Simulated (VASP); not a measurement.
# NaFeF2 in VASP: single point with PBE+U

Aim: the single point of NaFeF2 with PBE+U.

Everything below comes from runs of VASP 6.6.1. Logs are shortened: lines on timing, memory, paths and dates and some standing lists are left out, and cuts for length are marked.

**1. The cell of the first run**

The cell holds a slab with vacuum, 4 atoms: a = 3.021 Å, b = 3.116 Å, c = 13.805 Å, α = 90.00°, β = 90.00°, γ = 118.49°.

**2. Single point, PBE+U**

File INCAR:

```
SYSTEM = NaFeF2
ALGO = Normal
EDIFF = 1E-6
ENCUT = 520
GGA = PE
ISIF = 2
ISMEAR = -1
LASPH = .TRUE.
LCHARG = .TRUE.
LDAU = .TRUE.
LDAUJ = 0 0 0
LDAUL = -1 2 -1
LDAUPRINT = 1
LDAUTYPE = 2
LDAUU = 0 4.42 0
LELF = .TRUE.
LMAXMIX = 4
LREAL = .FALSE.
LVHAR = .TRUE.
LWAVE = .FALSE.
NBANDS = 22
NELM = 150
PREC = Accurate
SIGMA = 0.018
```

File KPOINTS:

```
k-points
0
G
  7 7 1
  0 0 0
```

File POSCAR:

```
NaFeF2
1.0
    3.0207740000      0.0000000000      0.0000000000
   -1.4861000000      2.7386570000      0.0000000000
    0.0000000000      0.0000000000     13.8054870000
Na Fe F
1 1 2
Direct
    0.9800250000      0.0610050000      0.0636660000
    0.2874860000      0.5933440000      0.2686090000
    0.9275190000      0.8964410000      0.3345120000
    0.6006530000      0.2658150000      0.1964910000
```

Potentials or basis: VASP PAW PBE potentials, release 64 (Na_pv, Fe, F).

The run is started by

```sh
cat potpaw_PBE.64/Na_pv/POTCAR potpaw_PBE.64/Fe/POTCAR potpaw_PBE.64/F/POTCAR > POTCAR
mpirun -np 1 vasp_std > vasp.out
```

OUTCAR:

```text
SYSTEM = NaFeF2
   EDIFF = 1E-6
   ENCUT = 520
   GGA = PE
   ISIF = 2
   ISMEAR = -1
   LASPH = .TRUE.
   LREAL = .FALSE.
   NELM = 150
   PREC = Accurate

 ion  position               nearest neighbor table
   1  0.980  0.061  0.064-
   2  0.287  0.593  0.269-   3 1.93   4 1.96   3 1.97   4 2.08   4 2.09   3 2.11
   3  0.928  0.896  0.335-   2 1.93   2 1.97   2 2.11
   4  0.601  0.266  0.196-   2 1.96   2 2.08   2 2.09

  LATTYP: Found a simple monoclinic cell.
 ALAT       =     3.0207740000
 B/A-ratio  =     4.5701820130
 C/A-ratio  =     1.0314854288
 COS(beta)  =    -0.4769432450

  Lattice vectors:

 A1 = (   3.0207740000,   0.0000000000,   0.0000000000)
 A2 = (   0.0000000000,   0.0000000000, -13.8054870000)
 A3 = (  -1.4861000000,   2.7386570000,   0.0000000000)

Analysis of symmetry for initial positions (statically):
=====================================================================
 Subroutine PRICEL returns:
 Original cell was already a primitive cell.

 Routine SETGRP: Setting up the symmetry group for a
 simple monoclinic supercell.

 Subroutine GETGRP returns: Found  1 space group operations
 (whereof  1 operations were pure point group operations)
 out of a pool of  4 trial point group operations.

The static configuration has the point symmetry C_1 .

Analysis of symmetry for dynamics (positions and initial velocities):
=====================================================================
 Subroutine PRICEL returns:
 Original cell was already a primitive cell.

 Routine SETGRP: Setting up the symmetry group for a
 simple monoclinic supercell.

 Subroutine GETGRP returns: Found  1 space group operations
 (whereof  1 operations were pure point group operations)
 out of a pool of  4 trial point group operations.

The dynamic configuration has the point symmetry C_1 .

 Subroutine INISYM returns: Found  1 space group operations
 (whereof  1 operations are pure point group operations),
 and found     1 'primitive' translations

----------------------------------------------------------------------------------------

                                     Primitive cell

  volume of cell :     114.2109

  direct lattice vectors                    reciprocal lattice vectors
     3.020774000  0.000000000  0.000000000     0.331040985  0.179635496  0.000000000
    -1.486100000  2.738657000  0.000000000     0.000000000  0.365142477  0.000000000
     0.000000000  0.000000000 13.805487000     0.000000000  0.000000000  0.072434967

  length of vectors
     3.020774000  3.115884365 13.805487000     0.376639144  0.365142477  0.072434967

  position of ions in fractional coordinates (direct lattice)
     0.980025000  0.061005000  0.063666000
     0.287486000  0.593344000  0.268609000
     0.927519000  0.896441000  0.334512000
     0.600653000  0.265815000  0.196491000

  ion indices of the primitive-cell ions
   primitive index   ion index
                 1           1
                 2           2
                 3           3
                 4           4

----------------------------------------------------------------------------------------

 KPOINTS: k-points

Automatic generation of k-mesh.
 Grid dimensions read from file:
 generate k-points for:    7    7    1

 Generating k-lattice:

  Cartesian coordinates                     Fractional coordinates (reciprocal lattice)
     0.047291569  0.025662214  0.000000000     0.142857143  0.000000000  0.000000000
     0.000000000  0.052163211  0.000000000     0.000000000  0.142857143  0.000000000
     0.000000000  0.000000000  0.072434967     0.000000000  0.000000000  1.000000000

[... 43 lines left out ...]
   NGX,Y,Z   is equivalent  to a cutoff of  13.21, 12.81, 13.01 a.u.
   NGXF,Y,Z  is equivalent  to a cutoff of  26.42, 25.61, 26.01 a.u.
 SYSTEM =  NaFeF2
   PREC   = accura    normal or accurate (medium, high low for compatibility)
   ISTART =      0    job   : 0-new  1-cont  2-samecut
   ICHARG =      2    charge: 1-file 2-atom 10-const
   ISPIN  =      1    spin polarized calculation?
   LNONCOLLINEAR =      F non collinear calculations
   LSORBIT =      F    spin-orbit coupling
   LASPH  =      T    aspherical Exc in radial PAW
   ENCUT  =  520.0 eV  38.22 Ry    6.18 a.u.   5.62  5.79 25.67*2*pi/ulx,y,z
   NELM   =    150;   NELMIN=  2; NELMDL= -5     # of ELM steps
   EDIFF  = 0.1E-05   stopping-criterion for ELM
   LREAL  =      F    real-space projection
   EDIFFG = 0.1E-04   stopping-criterion for IOM
   NSW    =      0    number of steps for IOM
   IBRION =     -1    ionic relax: 0-MD 1-quasi-New 2-CG
   NFREE  =      0    steps in history (QN), initial steepest desc. (CG)
   ISIF   =      2    stress and relaxation
   ISYM   =      2    0-nonsym 1-usesym 2-fastsym
   POTIM  = 0.5000    time-step for ionic-motion
   TEBEG  =    0.0;   TEEND  =   0.0 temperature during run
   PSTRESS=    0.0 pullay stress
   NELECT =      29.0000    total number of electrons
   NUPDOWN=      -1.0000    fix difference up-down
   EMIN   =  10.00;   EMAX   =-10.00  energy-range for DOS
   EFERMI =   0.00;   METHOD = LEGACY
   ISMEAR =    -1;   SIGMA  =   0.02  broadening in eV -4-tet -1-fermi 0-gaus
   EFERMI_NEDOS =   21; number of points for ismear=-14 and -15
   IALGO  =     38    algorithm
   IMIX   =      4    mixing-type and parameters
     AMIX     =   0.40;   BMIX     =  1.00
     AMIX_MAG =   1.60;   BMIX_MAG =  1.00
  volume/ion in A,a.u.               =      28.55       192.68
  Fermi-wavevector in a.u.,A,eV,Ry     =   1.036665  1.959012 14.621822  1.074674
  Thomas-Fermi vector in A             =   2.171066
   LORBIT       =      0    0 simple, 1 ext, 2 COOP (PROOUT), +10 PAW based schemes
 LDA+U is selected, type is set to LDAUTYPE =  2
   angular momentum for each species LDAUL =    -1    2   -1
   U (eV)           for each species LDAUU =   0.0  4.4  0.0
   J (eV)           for each species LDAUJ =   0.0  0.0  0.0
   GGA     = PE    functional components
   LHFCALC =     F    Hartree Fock is set to
   AEXX    =    0.0000 exact exchange contribution
   IVDW    =     0    specifies the selected vdW correction
   LEPSILON=     F    determine dielectric tensor
   LRPA    =     F    only Hartree local field effects (RPA)
 non-spin polarized calculation
  energy-cutoff  :      520.00
  volume of cell :      114.21
 maximum number of plane-waves:      3094
   NGX = 11   NGY = 11   NGZ = 51

atom =   2  type =  2  l = 2

 onsite density matrix

spin component  1

  0.6593  0.0120  0.0068 -0.3980  0.0006
  0.0120  0.4769 -0.0023  0.0146 -0.3803
  0.0068 -0.0023  0.9595  0.0077 -0.0046
 -0.3980  0.0146  0.0077  0.4507 -0.0004
  0.0006 -0.3803 -0.0046 -0.0004  0.6744

spin component  2

  0.6593  0.0120  0.0068 -0.3980  0.0006
  0.0120  0.4769 -0.0023  0.0146 -0.3803
  0.0068 -0.0023  0.9595  0.0077 -0.0046
 -0.3980  0.0146  0.0077  0.4507 -0.0004
  0.0006 -0.3803 -0.0046 -0.0004  0.6744

 occupancies and eigenvectors

  o =  0.1381  v =  0.5790 -0.2612 -0.0135  0.7497 -0.1854  0.0000  0.0000  0.0000  0.0000  0.0000      0.0000  0.0000  0.0000  0.0000  0.0000  0.0000  0.0000  0.0000  0.0000  0.0000
  o =  0.1381  v =  0.0000  0.0000  0.0000  0.0000  0.0000  0.5790 -0.2612 -0.0135  0.7497 -0.1854      0.0000  0.0000  0.0000  0.0000  0.0000  0.0000  0.0000  0.0000  0.0000  0.0000
  o =  0.1877  v = -0.1947 -0.7464 -0.0015 -0.2540 -0.5834  0.0000  0.0000  0.0000  0.0000  0.0000      0.0000  0.0000  0.0000  0.0000  0.0000  0.0000  0.0000  0.0000  0.0000  0.0000
  o =  0.1877  v =  0.0000  0.0000  0.0000  0.0000  0.0000 -0.1947 -0.7464 -0.0015 -0.2540 -0.5834      0.0000  0.0000  0.0000  0.0000  0.0000  0.0000  0.0000  0.0000  0.0000  0.0000
  o =  0.9589  v =  0.0000  0.0000  0.0000  0.0000  0.0000  0.0685  0.1528 -0.9656 -0.0636 -0.1882      0.0000  0.0000  0.0000  0.0000  0.0000  0.0000  0.0000  0.0000  0.0000  0.0000
  o =  0.9589  v =  0.0685  0.1528 -0.9656 -0.0636 -0.1882  0.0000  0.0000  0.0000  0.0000  0.0000      0.0000  0.0000  0.0000  0.0000  0.0000  0.0000  0.0000  0.0000  0.0000  0.0000
  o =  0.9665  v =  0.7888 -0.0001  0.0957 -0.6072  0.0011  0.0000  0.0000  0.0000  0.0000  0.0000      0.0000  0.0000  0.0000  0.0000  0.0000  0.0000  0.0000  0.0000  0.0000  0.0000
  o =  0.9665  v =  0.0000  0.0000  0.0000  0.0000  0.0000  0.7888 -0.0001  0.0957 -0.6072  0.0011      0.0000  0.0000  0.0000  0.0000  0.0000  0.0000  0.0000  0.0000  0.0000  0.0000
  o =  0.9693  v =  0.0000  0.0000  0.0000  0.0000  0.0000 -0.0075  0.5927  0.2412  0.0267 -0.7680      0.0000  0.0000  0.0000  0.0000  0.0000  0.0000  0.0000  0.0000  0.0000  0.0000
  o =  0.9693  v = -0.0075  0.5927  0.2412  0.0267 -0.7680  0.0000  0.0000  0.0000  0.0000  0.0000      0.0000  0.0000  0.0000  0.0000  0.0000  0.0000  0.0000  0.0000  0.0000  0.0000

 number of electron      28.9999988 magnetization

 Free energy of the ion-electron system (eV)
  ---------------------------------------------------
  ext. energy  EPLUGINS =         0.00000000
  ---------------------------------------------------
  free energy    TOTEN  =       -14.92924187 eV

  energy without entropy =      -14.92562825  energy(sigma->0) =      -14.92743506

 E-fermi :   0.3282     XC(G=0):  -5.3127

 val. band max:        0.3191628737   @ k =  -0.1429   0.4286   0.0000
 cond. band min:       0.3465042942   @ k =   0.0000   0.4286   0.0000
 fundamental gap:      0.0273414205
 Fermi energy:         0.3282237875

 k-point     1 :       0.0000    0.0000    0.0000
  band No.  band energies     occupation
      1     -27.3185      2.00000
      2     -26.0829      2.00000
      3     -25.3054      2.00000
      4     -25.2827      2.00000
      5     -25.2731      2.00000
      6      -9.5818      2.00000
[... 589 lines left out ...]
     21       6.8819      0.00000
     22       7.2181      0.00000

 [... further k-points ...]

------------------------ aborting loop because EDIFF is reached ----------------------------------------

  FORCE on cell =-STRESS in cart. coord.  units (eV):
  Direction    XX          YY          ZZ          XY          YZ          ZX
  --------------------------------------------------------------------------------------
  -------------------------------------------------------------------------------------
  Total        3.9475976      2.3353160      2.2858734     -0.1205790      1.1167339     -0.3116903
  in kB       55.3778186     32.7603576     32.0667652     -1.6915106     15.6658028     -4.3724644
  external PRESSURE =      40.0683138 kB  Pullay stress =       0.0000000 kB

 VOLUME and BASIS-vectors are now :
 -----------------------------------------------------------------------------
  energy-cutoff  :      520.00
  volume of cell :      114.21
      direct lattice vectors                 reciprocal lattice vectors
     3.020774000  0.000000000  0.000000000     0.331040985  0.179635496  0.000000000
    -1.486100000  2.738657000  0.000000000     0.000000000  0.365142477  0.000000000
     0.000000000  0.000000000 13.805487000     0.000000000  0.000000000  0.072434967

 POSITION                                       TOTAL-FORCE (eV/Angst)
 -----------------------------------------------------------------------------------
      2.86977      0.16707      0.87894         0.018033     -0.029579     -0.417603
     -0.01334      1.62497      3.70828        -0.890085     -0.485183      0.269034
      1.46962      2.45504      4.61810         0.318803      0.810679      0.706885
      1.41941      0.72798      2.71265         0.553249     -0.295918     -0.558317
 -----------------------------------------------------------------------------------
    total drift:                               -0.000021      0.000677     -0.000894

  FREE ENERGIE OF THE ION-ELECTRON SYSTEM (eV)
  ---------------------------------------------------
  free  energy   TOTEN  =       -14.9292418730 eV

  energy  without entropy=      -14.9256282509  energy(sigma->0) =      -14.92743506
```

It took 44 s on 1 thread of Intel Xeon 6975P-C (Granite Rapids), shared host; peak memory 0.26 GiB.

Results:

* Free energy: -14.9292 eV
* Largest force: 1.122 eV/Å
* Band gap on the k mesh: zero (an odd number of electrons rules out a gap without spin polarisation)

Forces in eV/Å, atoms in the order of the input:
```
Na   0.018 -0.030 -0.418
Fe  -0.890 -0.485  0.269
F    0.319  0.811  0.707
F    0.553 -0.296 -0.558
```

Eigenvalues of the final occupation matrices:
```tsv
site	spin	trace	eigenvalues
site 2 d	1	3.22	0.14 0.19 0.96 0.97 0.97
site 2 d	2	3.22	0.14 0.19 0.96 0.97 0.97
```

Caveat: an odd number of electrons without spin polarisation forces a metal; a magnetic or distorted state may lie lower; the run has no spin polarisation; U without spin polarisation on a metal has little footing. Spin polarisation is off, so any magnetic state and its effect on volume and gap are missing.
